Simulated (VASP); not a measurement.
A run of VASP 6.6.1 is set up as follows.

Contents of INCAR:

```
SYSTEM = LiInIr
PREC = Accurate
ENCUT = 520
EDIFF = 1E-6
ISMEAR = -1
SIGMA = 0.1
LREAL = .False.
LASPH = .True.
NELM = 100
ALGO = Normal
ISIF = 2
LWAVE = .False.
LCHARG = .False.
GGA = PS
IVDW = 12
NBANDS = 20
```

The input KPOINTS:

```
Automatic mesh
0
Gamma
  9 9 12
  0 0 0
```

Contents of POSCAR:

```
LiInIr
1.0
    4.3637390000     -0.0218186950     -0.0218186950
   -2.2007645450      3.7900183450     -0.0079862000
   -0.0145211900     -0.0145211900      2.9042380000
Li In Ir
1 1 1
Direct
    0.0000000000      0.0000000000      0.0000000000
    0.3333333333      0.6666666667      0.5000000000
    0.6666666667      0.3333333333      0.0000000000
```

Potentials or basis: VASP PAW PBE potentials, release 64 (Li_sv, In_d, Ir).

Launch:

```bash
$ cat potpaw_PBE.64/Li_sv/POTCAR potpaw_PBE.64/In_d/POTCAR potpaw_PBE.64/Ir/POTCAR > POTCAR
$ mpirun -np 1 vasp_std > vasp.out
```

Task: Estimate the largest force.

Result: 0.016 eV/Å.

Task: What does it give for the dispersion energy per atom?

Result: -0.436 eV.

Forces in eV/Å, atoms in the order of the input:
```
Li  -0.016  0.000  0.001
In   0.000  0.000  0.001
Ir   0.015  0.000 -0.002
```

Caveat: three body term missing; the PAW data sets were made with another functional, which shifts forces and pressure a little.

Run time: the PBEsol+D3(BJ) single point behind this (3 atoms in its input) took 8.2 min of wall time on one MPI rank of virtual AMD Turin. The host was shared with other jobs, which can slow a run.
